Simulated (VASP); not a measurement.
GaN:

```
Ga N
1.0
     0.00000    2.25000    2.25000
     2.25000    0.00000    2.25000
     2.25000    2.25000    0.00000
Ga N
1 1
Direct
  0.00000 0.00000 0.00000
  0.25000 0.25000 0.25000
```

| Quantity | Value |
| --- | --- |
| Program | VASP 6.6.1 |
| Task | relaxation of cell and atoms |
| Functional | PBE |
| Potentials or basis | VASP PAW PBE potentials, release 64 (Ga_d, N) |
| Cutoff | 600 eV |
| k mesh | 10 × 10 × 10 |
| Occupations | gaussian, width 0.02 eV |
| Spin | no spin polarisation |

At the start: pressure 5.8 GPa; volume 11.39 Å³/atom.

Task: How do energy, volume and symmetry change on relaxing?

Result: Over 15 steps the energy falls by 6.5 meV/atom and the volume is 11.76 Å³/atom (+3.3 %); space group F-43m (No. 216, to 0.1 Å) before and after.

The path:
| step | energy change (eV) | largest force (eV/Å) | pressure (GPa) | volume (Å³) |
| --- | --- | --- | --- | --- |
| 1 | 0.0000 | 0.0000 | 5.83 | 22.78 |
| 2 | -0.0039 | 0.0000 | -4.38 | 24.18 |
| 3 | -0.0131 | 0.0000 | -0.03 | 23.52 |
| 4 | -0.0131 | 0.0000 | 0.10 | 23.51 |
| 5 | -0.0131 | 0.0000 | 0.09 | 23.51 |
| 6 | -0.0131 | 0.0000 | 0.07 | 23.51 |
| 7 | -0.0131 | 0.0000 | 0.08 | 23.51 |
| 8 | -0.0131 | 0.0000 | 0.08 | 23.51 |
| 9 | -0.0131 | 0.0000 | 0.08 | 23.51 |
| 10 | -0.0131 | 0.0000 | 0.08 | 23.51 |
| 11 | -0.0131 | 0.0000 | 0.08 | 23.51 |
| 12 | -0.0131 | 0.0000 | 0.06 | 23.51 |
| 13 | -0.0131 | 0.0000 | 0.04 | 23.51 |
| 14 | -0.0131 | 0.0000 | 0.03 | 23.52 |
| 15 | -0.0131 | 0.0000 | -0.02 | 23.52 |

Final structure:
```xyz
2
Lattice="0.0000 2.2742 2.2742 2.2742 0.0000 2.2742 2.2742 2.2742 0.0000" Properties=species:S:1:pos:R:3 pbc="T T T"
Ga    0.0000    0.0000    0.0000
N     1.1371    1.1371    1.1371
```

Run time: the PBE cell relaxation behind this (2 atoms in its input) took 1.9 min on one MPI rank of Intel Xeon 8481C. Launch command: `mpirun -np 1 vasp_std > vasp.out`. The host was shared with other jobs.
